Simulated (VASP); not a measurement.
Wanted: the native input for a VASP 6.6.1 run.

| Property | Result |
| --- | --- |
| Task | electric field gradients |
| Functional | PBE |
| Potentials or basis | VASP PAW PBE potentials, release 64 (V_sv) |
| Cutoff | 520 eV |
| k mesh | 19 × 19 × 19 |
| Occupations | fermi-dirac, width 0.05 eV |
| Spin | collinear spin, ferromagnetic start |
| Starting moments | [1.5] μB |
| Dipole correction | no |
| Further INCAR settings | ALGO = Normal; EDIFF = 1e-08; NBANDS = 16 |

The structure of V lies in POSCAR:

```
V
1.0
    0.0000000000      1.8922515608      1.8922515608
    1.8922515608      0.0000000000      1.8922515608
    1.8922515608      1.8922515608      0.0000000000
V
1
Direct
    0.0000000000      0.0000000000      0.0000000000
```

This isn't the form of V at room conditions, which is bcc.

One way to write it, as run:

INCAR

```
SYSTEM = V
PREC = Accurate
ENCUT = 520
EDIFF = 1E-8
ISMEAR = -1
SIGMA = 0.05
LREAL = .FALSE.
LASPH = .TRUE.
NELM = 150
ALGO = Normal
ISIF = 2
LWAVE = .FALSE.
LCHARG = .FALSE.
ISPIN = 2
MAGMOM = 1.5
LORBIT = 11
LMAXMIX = 4
GGA = PE
LEFG = .TRUE.
NBANDS = 16
```

KPOINTS

```
regular mesh
0
G
  19 19 19
  0 0 0
```

Potentials or basis: VASP PAW PBE potentials, release 64 (V_sv).

Run with:

```sh
$ cat potpaw_PBE.64/V_sv/POTCAR > POTCAR
$ mpirun -np 1 vasp_std > vasp.out
```

It gave:

The pressure is 5.0 GPa. The net moment is 0.00 μB per cell. The largest electric field gradient by atom is under 0.05 V/Å² on every atom and the valence electrons inside the program's atomic spheres are V 11.63.

Caveat: the cell stands under pressure; the moments typed at the start vanished in this run.

Run time: 73 s on 1 thread of Intel(R) Xeon(R) Platinum 8259CL CPU @ 2.50GHz (Skylake/Cascade Lake) (shared host), peak memory 0.19 GiB.
